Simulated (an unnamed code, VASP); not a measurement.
PbF2: VASP beside the unnamed code

The input POSCAR:

```
PbF2
1.0
    0.0000000000      2.9604388914      2.8745861635
    2.9604388914      0.0000000000      2.8745861635
    2.9604388914      2.9604388914      0.0000000000
Pb F
1 2
Direct
    0.0000000000      0.0000000000      0.0000000000
    0.2500000000      0.2500000000      0.2500000000
    0.7500000000      0.7500000000      0.7500000000
```

Contents of INCAR.step1:

```
  PREC = Accurate
  ENCUT = 520
  EDIFF = 1E-5
  ISMEAR = 0
  SIGMA = 0.01
  LREAL = False
  LASPH = True
  NELM = 80
  ALGO = Normal
  ISIF = 2
  LWAVE = True
  NBANDS = 21
  GGA = PE
  KPAR = 4
```

File INCAR.step2:

```
  PREC = Accurate
  ENCUT = 520
  EDIFF = 1E-6
  ISMEAR = 0
  SIGMA = 0.01
  LREAL = False
  LASPH = True
  NELM = 80
  ALGO = Normal
  ISIF = 2
  LWAVE = False
  LCHARG = True
  GGA = PE
  LHFCALC = True
  HFSCREEN = 0.2079
  PRECFOCK = Normal
  LVHAR = True
  NBANDS = 21
  ISTART = 1
  KPAR = 4
```

KPOINTS

```
Automatic mesh
0
Gamma
  6 6 6
```

Input for the unnamed code:

```yaml
crystal:
  lattice:
    - [0.0, 2.9604388914, 2.8745861635]
    - [2.9604388914, 0.0, 2.8745861635]
    - [2.9604388914, 2.9604388914, 0.0]
  atoms:
    - { symbol: Pb, position: [0.0, 0.0, 0.0] }
    - { symbol: F, position: [0.25, 0.25, 0.25] }
    - { symbol: F, position: [0.75, 0.75, 0.75] }
kpoints:
  mp_grid: { grid: [6, 6, 6] }
  band_path:
    path:
      - [0.0, 0.0, 0.0]
      - [0.5, 0.0, 0.5]
      - [0.625, 0.25, 0.625]
      - [0.375, 0.375, 0.75]
      - [0.5, 0.5, 0.5]
      - [0.5, 0.25, 0.75]
      - [0.25, -0.25, -0.5]
      - [0.5, 0.5, 0.0]
    npoints: 1
hamiltonian:
  xc: hse06
scf:
  occupations: { method: fixed }
  n_extra_bands: 4
output:
  forces: true
  stress: true
  eigenvalues: true
```

Change from the starting cell: uniaxial_z strain -2.9%.

Alike in both runs: task single point; functional HSE06; k mesh 6 × 6 × 6; no spin polarisation.

|  | VASP | unnamed code |
| --- | --- | --- |
| version | VASP 6.6.1 | unnamed code |
| potentials or method | VASP PAW PBE potentials, release 64 (Pb_d, F) | plane waves, PAW |
| plane-wave cutoff (eV) | 520 | 420 |
| occupations | gaussian, width 0.01 eV | fixed |
| valence electrons in the cell | 28 | 28 |

The unnamed code gave:

- gap on the k mesh at the Fermi level (eV): 5.61
- pressure (GPa): 3.6
- traceless stress, the component that is largest in VASP (GPa): 1.08

Problem. Estimate VASP's values.

Solution. gap on the k mesh at the Fermi level (eV): 5.60; pressure (GPa): 3.5; traceless stress, the component that is largest in VASP (GPa): 1.08.

The unnamed code's warnings: stress exchange threshold loose, stress scf threshold loose.

Neither program's run includes spin-orbit coupling.

Time and hardware:

|  | VASP | unnamed code |
| --- | --- | --- |
| wall time | not given | 85 s |
| run on | 4 cores (one MPI rank each) | 4 threads |
| processor | Intel Xeon 6975P-C (Granite Rapids) | Arm Neoverse N1 |
| launch command | `mpirun -np 4 vasp_std > vasp.out` | `dft run input.yaml --threads 4 --pin off --max-ram 3686MiB --backend cpu --events-out ev --progress --plain --runs-dir out` |

Each time is that of a single run on a host shared with other jobs, which can slow it. A run may also have computed things that aren't shown. The unnamed code was a development build. These times show the scale of the cost.
